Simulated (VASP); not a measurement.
Here is a VASP 6.6.1 calculation.

INCAR

```
SYSTEM = BN
PREC = Accurate
ENCUT = 600
EDIFF = 1E-6
ISMEAR = 0
SIGMA = 0.01
LREAL = Auto
LASPH = .TRUE.
NELM = 120
ALGO = Normal
ISIF = 2
LWAVE = .FALSE.
LCHARG = .TRUE.
LELF = .TRUE.
LVHAR = .TRUE.
NBANDS = 96
GGA_COMPAT = .FALSE.
```

The input KPOINTS:

```
Automatic mesh
0
Gamma
  1 1 1
  0.25 0.25 0.25
```

File POSCAR:

```
BN
1.0
    7.4650312844      0.0000000000      0.0000000000
   -3.7325156422      6.4649067324      0.0000000000
    0.0000000000      0.0000000000      6.4954828762
B N
18 18
Direct
    0.1111111111      0.2222222222      0.2500000000
    0.2222222222      0.1111111111      0.7500000000
    0.1111111111      0.5555555556      0.2500000000
    0.2222222222      0.4444444444      0.7500000000
    0.1111111111      0.8888888889      0.2500000000
    0.2222222222      0.7777777778      0.7500000000
    0.4444444444      0.2222222222      0.2500000000
    0.5555555556      0.1111111111      0.7500000000
    0.4444444444      0.5555555556      0.2500000000
    0.5555555556      0.4444444444      0.7500000000
    0.4444444444      0.8888888889      0.2500000000
    0.5555555556      0.7777777778      0.7500000000
    0.7777777778      0.2222222222      0.2500000000
    0.8888888889      0.1111111111      0.7500000000
    0.7777777778      0.5555555556      0.2500000000
    0.8888888889      0.4444444444      0.7500000000
    0.7777777778      0.8888888889      0.2500000000
    0.8888888889      0.7777777778      0.7500000000
    0.1111111111      0.2222222222      0.7500000000
    0.2222222222      0.1111111111      0.2500000000
    0.1111111111      0.5555555556      0.7500000000
    0.2222222222      0.4444444444      0.2500000000
    0.1111111111      0.8888888889      0.7500000000
    0.2222222222      0.7777777778      0.2500000000
    0.4444444444      0.2222222222      0.7500000000
    0.5555555556      0.1111111111      0.2500000000
    0.4444444444      0.5555555556      0.7500000000
    0.5555555556      0.4444444444      0.2500000000
    0.4444444444      0.8888888889      0.7500000000
    0.5555555556      0.7777777778      0.2500000000
    0.7777777778      0.2222222222      0.7500000000
    0.8888888889      0.1111111111      0.2500000000
    0.7777777778      0.5555555556      0.7500000000
    0.8888888889      0.4444444444      0.2500000000
    0.7777777778      0.8888888889      0.7500000000
    0.8888888889      0.7777777778      0.2500000000
```

Potentials or basis: VASP PAW LDA potentials, release 64 (B, N).

Command:

```console
$ cat potpaw_LDA.64/B/POTCAR potpaw_LDA.64/N/POTCAR > POTCAR
$ mpirun -np 1 vasp_std > vasp.out
```

(1) What does it give for the band gap on the k mesh?

(2) What does it give for the pressure?

## Answers

(1) 4.64 eV.

(2) 0.7 GPa.

Caveat: the k points lie up to 0.97 Å⁻¹ apart; a shifted mesh leaves out Γ, where band edges can lie.

The LDA single point behind this (36 atoms in its input) took 91 s on one MPI rank of Intel Xeon (Emerald Rapids). The host was shared with other jobs.
